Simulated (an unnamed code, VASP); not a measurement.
# BeTe in VASP and in the unnamed code

```
Be Te
1.0
     0.02606    2.82640    2.82640
     2.82640    0.02606    2.82640
     2.82640    2.82640    0.02606
Be Te
1 1
Direct
  0.00052 0.00052 0.00052
  0.24948 0.24948 0.24948
```

Change from the starting cell: epitaxial_111 strain -1.0%.

Alike in both runs: task single point; functional r2SCAN; k mesh 8 × 8 × 8; no spin polarisation.

|  | VASP | unnamed code |
| --- | --- | --- |
| version | VASP 6.6.1 | unnamed code |
| potentials or method | VASP PAW PBE potentials, release 64 (Be, Te) | plane waves, PAW |
| plane-wave cutoff (eV) | 520 | 500 |
| occupations | gaussian, width 0.01 eV | fixed |
| valence electrons in the cell | 8 | 18 |

The unnamed code gave:

| Quantity | Value |
| --- | --- |
| gap on the k mesh at the Fermi level (eV) | 2.29 |
| pressure (GPa) | 1.0 |
| traceless stress, the component that is largest in VASP (GPa) | -0.50 |

Task: What did VASP give for the same quantities?

Result: gap on the k mesh at the Fermi level (eV): 2.28; pressure (GPa): 1.2; traceless stress, the component that is largest in VASP (GPa): -0.50.

VASP's potentials were made for PBE, not for r2SCAN. VASP's potentials hold 8 valence electrons a cell and the unnamed code's 18, so a difference there can come from the potentials and not from the codes.

Spin-orbit coupling is off throughout.

Time and hardware:

- unnamed code: 3.2 s of wall time on 2 threads of an AMD EPYC 7R13 (Zen 3), started by `dft run input.yaml --threads 2 --pin off --max-ram 18432MiB --backend cpu --events-out ev --progress --plain --runs-dir out`.

Each run was timed once on a shared host, so it is rough. A run may also have computed things that aren't shown. The unnamed code was a development build. These times show the scale of the cost.
